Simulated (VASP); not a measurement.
## SnSe2: single point with LDA

The system is SnSe2.

```
CELL_PARAMETERS angstrom
3.81100 0.00000 0.00000
-1.90550 3.05289 0.00000
0.00000 0.00000 6.13700
ATOMIC_POSITIONS crystal
Sn 0.00000 0.00000 0.00000
Se 0.33333 0.66667 0.25000
Se 0.66667 0.33333 0.75000
```

This cell differs from its parent crystal: strain -0.0750 x Voigt [0, 1, 0, 0, 0, 0].

* Program: VASP 6.6.1
* Task: single point
* Functional: LDA
* Potentials or basis: VASP PAW LDA potentials, release 64 (Sn_d, Se)
* Cutoff: 520 eV
* k mesh: 9 × 9 × 6
* Occupations: gaussian, width 0.05 eV
* Spin: no spin polarisation

```json
{"Pressure": "7.9 GPa", "Largest force": "1.090 eV/Å", "Band gap on the k mesh": "0.20 eV (least direct gap 1.18 eV)"}
```

Forces on the atoms (eV/Å):
```
Sn   0.000  0.000  0.000
Se   0.000  0.231  1.065
Se   0.000 -0.231 -1.065
```

Stress tensor (GPa, compression positive):
```
 4.82  0.00  0.00
 0.00 12.10  1.55
 0.00  1.55  6.83
```

Levels at points of the mesh, in eV from the valence-band top:
```
           k point  band 11  band 12  band 13  band 14  band 15  band 16
(0.00, 0.00, 0.00)    -0.55    -0.23    -0.20     1.36     2.82     4.29
(0.00, 0.00, 0.50)    -0.61    -0.40    -0.03     2.80     2.84     4.03
```

It took 89 s on 1 thread of Intel(R) Xeon(R) Platinum 8488C (Sapphire Rapids), on a shared host, peak memory 0.3 GiB.

Caveat: the cell differs from its parent crystal (strain -0.0750 x Voigt [0, 1, 0, 0, 0, 0]); the stress differs along the axes, from 5 to 12 GPa; semilocal functionals underestimate gaps, and a narrow one can read as zero; spin-orbit coupling is left out, which moves the levels of the heavy elements; forces of over 1 eV/Å act on the atoms, so gaps and moduli don't describe the material at rest. A k mesh can miss the band edges.
